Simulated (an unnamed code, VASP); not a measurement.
**Two plane-wave programs on BaO**

Contents of INCAR:

```
ALGO = Normal
EDIFF = 1E-6
ENCUT = 600
GGA = CA
GGA_COMPAT = False
ISIF = 2
ISMEAR = 0
LASPH = True
LCHARG = False
LREAL = False
LWAVE = False
NBANDS = 15
NELM = 120
PREC = Accurate
SIGMA = 0.01
```

The input KPOINTS:

```
k-points
0
Gamma
  6 6 6
```

File POSCAR:

```
BaO
1.0
    0.0000000000      2.7718674917      2.7718674917
    2.7718674917      0.0000000000      2.7718674917
    2.7718674917      2.7718674917      0.0000000000
Ba O
1 1
Direct
    0.0000000000      0.0000000000      0.0000000000
    0.5000000000      0.5000000000      0.5000000000
```

Input for the unnamed code:

```yaml
crystal:
  lattice:
    - [0.0, 2.7718674917, 2.7718674917]
    - [2.7718674917, 0.0, 2.7718674917]
    - [2.7718674917, 2.7718674917, 0.0]
  atoms:
    - { symbol: Ba, position: [0.0, 0.0, 0.0] }
    - { symbol: O, position: [0.5, 0.5, 0.5] }
kpoints:
  mp_grid: { grid: [6, 6, 6] }
hamiltonian:
  xc: lda
  pseudopotentials: { paw: { folder: soft_1 } }
scf:
  occupations: { method: fixed }
  n_extra_bands: 4
output:
  forces: true
  stress: true
  eigenvalues: true
```

Alike in both runs: task single point; functional LDA; k mesh 6 × 6 × 6; no spin polarisation.

|  | VASP | unnamed code |
| --- | --- | --- |
| version | VASP 6.6.1 | unnamed code |
| potentials or method | VASP PAW LDA potentials, release 64 (Ba_sv, O) | plane waves |
| plane-wave cutoff (eV) | 600 | 420 |
| occupations | gaussian, width 0.01 eV | fixed |
| valence electrons in the cell | 16 | 16 |

```tsv
	VASP	unnamed code	unnamed code less VASP
gap on the k mesh at the Fermi level (eV)	1.84	1.91	+0.079
pressure (GPa)	-2.8	-4.5	-1.68
```

LDA's correlation is that of Perdew and Zunger in VASP and of Perdew and Wang (1992) in the unnamed code.

Neither program's run includes spin-orbit coupling.

Cost of the runs:

|  | unnamed code | VASP |
| --- | --- | --- |
| wall time | 0.8 s | not given |
| run on | 4 threads | 1 core |
| processor | Arm Neoverse N1 | AMD EPYC 9R45 (Zen 5) |
| launch command | `dft run input.yaml --threads 4 --pin off --max-ram 3686MiB --backend cpu --events-out ev --progress --plain --runs-dir out` | `mpirun -np 1 vasp_std > vasp.out` |

Each time is that of a single run on a shared host, so it is rough. A run may also have computed things that aren't shown. The unnamed code was a development build. These times show the scale of the cost.
